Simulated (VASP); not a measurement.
Be2Co:

```
CELL_PARAMETERS angstrom
0.00098 0.02381 -2.40980
1.78489 -3.06397 0.02948
-5.31119 -3.03885 0.03235
ATOMIC_POSITIONS crystal
Be 0.49492 0.52918 0.84899
Be 0.46626 0.99982 0.31791
Be 0.48661 0.99955 0.64831
Be 0.53275 0.51925 0.17765
Co 0.01342 0.47943 0.50329
Co 0.00604 0.97276 0.00386
```

```yaml
Program: VASP 6.6.1
Task: relaxation of cell and atoms
Functional: PBE
Potentials_or_basis: VASP PAW PBE potentials, release 64 (Be, Co)
Cutoff: 600 eV
k_mesh: 8 × 6 × 4
Occupations: gaussian, width 0.2 eV
Spin: no spin polarisation
```

At the start: pressure -2.2 GPa; volume 8.71 Å³/atom.

How do energy, volume and symmetry change on relaxing?

Over 19 steps the energy falls by 62.9 meV/atom and the volume is 8.46 Å³/atom (-2.9 %); space group P1 (No. 1, to 0.1 Å) before, P6/mmm (No. 191, to 0.1 Å).

The path:
| step | energy change (eV) | largest force (eV/Å) | pressure (GPa) | volume (Å³) |
| --- | --- | --- | --- | --- |
| 1 | 0.0000 | 1.6179 | -2.19 | 52.28 |
| 2 | -0.2764 | 0.6465 | -1.38 | 51.38 |
| 3 | -0.3165 | 0.8300 | 0.00 | 50.88 |
| 4 | -0.3664 | 0.2117 | 0.37 | 50.67 |
| 5 | -0.3666 | 0.2322 | 0.42 | 50.65 |
| 6 | -0.3725 | 0.0882 | -0.24 | 50.82 |
| 7 | -0.3725 | 0.1038 | -0.31 | 50.84 |
| 8 | -0.3739 | 0.0638 | 0.09 | 50.73 |
| 9 | -0.3742 | 0.0652 | 0.32 | 50.66 |
| 10 | -0.3742 | 0.0659 | 0.36 | 50.65 |
| 11 | -0.3748 | 0.0601 | -0.09 | 50.77 |
| 12 | -0.3749 | 0.0570 | -0.36 | 50.85 |
| 13 | -0.3754 | 0.0489 | -0.31 | 50.83 |
| 14 | -0.3764 | 0.0494 | -0.17 | 50.79 |
| 15 | -0.3765 | 0.0634 | -0.08 | 50.77 |
| 16 | -0.3771 | 0.0432 | 0.10 | 50.71 |
| 17 | -0.3772 | 0.0375 | 0.22 | 50.68 |
| 18 | -0.3775 | 0.0251 | -0.13 | 50.77 |
| 19 | -0.3776 | 0.0244 | -0.13 | 50.78 |

Final structure:
```
CELL_PARAMETERS angstrom
0.00008 0.00066 -2.39025
1.75164 -3.03349 0.00050
-5.25237 -3.03217 0.00061
ATOMIC_POSITIONS crystal
Be 0.49462 0.50037 0.83350
Be 0.49075 0.99963 0.33324
Be 0.50789 0.00040 0.66673
Be 0.50644 0.49969 0.16658
Co 0.99988 0.49993 0.50002
Co 0.00042 0.99998 0.99993
```

Caveat: the run has no spin polarisation.

Timing: the PBE cell relaxation behind this (6 atoms in its input) took 36 min (wall time) on one MPI rank of Intel Xeon 8259CL. Launch command: `mpirun -np 1 vasp_std > vasp.out`. The host was shared, so the time is rough.
